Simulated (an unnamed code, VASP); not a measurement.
## One calculation of MnPt2, two programs

The input INCAR:

```
SYSTEM = MnPt2
ALGO = Normal
EDIFF = 1E-7
ENCUT = 520
GGA = PS
ISIF = 2
ISMEAR = -1
ISPIN = 2
LASPH = .True.
LCHARG = .True.
LELF = .True.
LMAXMIX = 4
LORBIT = 11
LREAL = .False.
LVHAR = .True.
LWAVE = .False.
MAGMOM = 0 0 5
NBANDS = 28
NELM = 150
NUPDOWN = 5.0
PREC = Accurate
SIGMA = 0.05
```

The input KPOINTS:

```
k-points
0
Gamma
  9 9 4
  0 0 0
```

File POSCAR:

```
MnPt2
1.0
    2.8584044518      0.0000000000      0.0000000000
   -1.4292022259      2.4754508696      0.0000000000
    0.0000000000      0.0000000000      6.5325040000
Pt Mn
2 1
Direct
    0.6666666667      0.3333333333      0.3162060000
    0.3333333333      0.6666666667      0.6837940000
    0.0000000000      0.0000000000      0.0000000000
```

input.yaml

```yaml
crystal:
  lattice:
    - [2.8584044518, 0.0, 0.0]
    - [-1.4292022259, 2.4754508696, 0.0]
    - [0.0, 0.0, 6.532504]
  atoms:
    - { symbol: Pt, position: [0.6666666667, 0.3333333333, 0.316206] }
    - { symbol: Pt, position: [0.3333333333, 0.6666666667, 0.683794] }
    - { symbol: Mn, position: [0.0, 0.0, 0.0], spin: 5.0 }
hamiltonian:
  xc: pbesol
  pseudopotentials: { kind: paw }
magnetization:
  spin_polarized: true
  initial_magnetization: 5.0
  spin_locking: { lock_magnetization: hard }
kpoints:
  mp_grid: { grid: [9, 9, 4] }
scf:
  occupations: { method: fermi_dirac, width: 0.05 }
  lower_state_search: "off"
output:
  forces: true
  stress: true
  eigenvalues: true
```

Alike in both runs: task single point; functional PBEsol; k mesh 9 × 9 × 4; occupations fermi-dirac, width 0.05 eV; collinear spin; fixed moment 5 μB.

```csv
,VASP,unnamed code
version,VASP 6.6.1,unnamed code
potentials or method,"VASP PAW PBE potentials, release 64 (Pt, Mn_pv)",unnamed-code PAW
plane-wave cutoff (eV),520,420
valence electrons in the cell,33,51
```

VASP gave:

| Property | Result |
| --- | --- |
| pressure (GPa) | -7.7 |
| traceless stress, the component that is largest in VASP (GPa) | 2.40 |
| rms of the force components (eV/Å) | 0.037 |
| net moment per atom (μB) | 1.67 |
| size of the moment on the site where the two differ most (μB) | 3.85 |

**Question.** Which values does the unnamed code return?

**Answer.** Pressure (GPa): -7.5; traceless stress, the component that is largest in VASP (GPa): 2.33; rms of the force components (eV/Å): 0.032; net moment per atom (μB): 1.67; size of the moment on the site where the two differ most (μB): 3.82.

VASP's potentials were made for PBE, not for PBEsol. Site moments also hang on the region over which each program counts them. Atom by atom the forces differ by 0.005 eV/Å (rms over components). VASP's potentials hold 33 valence electrons a cell and the unnamed code's 51, so a difference there can come from the potentials and not from the codes.

Spin-orbit coupling is off throughout.

Run times:

- unnamed code: 8.1 s of wall time on 2 threads of an Intel Xeon at 2.5 GHz (Skylake/Cascade Lake), started by `dft run input.yaml --threads 2 --pin off --max-ram 5632MiB --backend cpu --events-out ev --progress --plain --runs-dir out`.

Each run was timed once on a host shared with other jobs, which can slow it. A time includes anything else that the run computed. The unnamed code was a development build.
